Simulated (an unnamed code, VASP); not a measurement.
# Two plane-wave programs on Al5Rh

```
CELL_PARAMETERS angstrom
4.15826 0.00000 0.00000
-2.07913 3.60116 0.00000
0.00000 0.00000 6.82187
ATOMIC_POSITIONS crystal
Al 0.00000 0.00000 0.19415
Al 0.00000 0.00000 0.80585
Al 0.50000 0.00000 0.00000
Al 0.00000 0.50000 0.00000
Al 0.50000 0.50000 0.00000
Rh 0.00000 0.00000 0.50000
```

Alike in both runs: task relaxation of cell and atoms; functional PBE; k mesh 6 × 6 × 4; occupations gaussian, width 0.1 eV; no spin polarisation.

```csv
,VASP,unnamed code
version,VASP 6.6.1,unnamed code
potentials or method,"VASP PAW PBE potentials, release 64 (Al, Rh_pv), cutoff 600 eV","scalar-relativistic, plane waves, PAW"
valence electrons in the cell,30,32
```

The unnamed code gave:

* gap on the k mesh at the Fermi level, each at its own relaxed structure (eV): none
* relaxed volume (Å³/atom): 28.82
* relaxed cell length with the largest relative difference (Å): 5.184

Which values does VASP return?

gap on the k mesh at the Fermi level, each at its own relaxed structure (eV): none; relaxed volume (Å³/atom): 28.79; relaxed cell length with the largest relative difference (Å): 5.182.

A gap of «none» marks a metal or a gap that the smearing closes. VASP's potentials hold 30 valence electrons a cell and the unnamed code's 32, so a difference there can come from the potentials and not from the codes.

Noted on VASP's run: the volume moved by over 15 %.

How long it took:

- unnamed code: 51 s of wall time on 1 thread of an Intel Xeon at 2.7 GHz, started by `dft run input.yaml --threads 1 --pin off --max-ram 2560MiB --backend cpu --events-out ev --progress --plain --runs-dir out`.

Each time is that of a single run on a host shared with other jobs, which can slow it. The unnamed code's time covers its whole relaxation, of 11 steps. The unnamed code was a development build. These times show the scale of the cost.
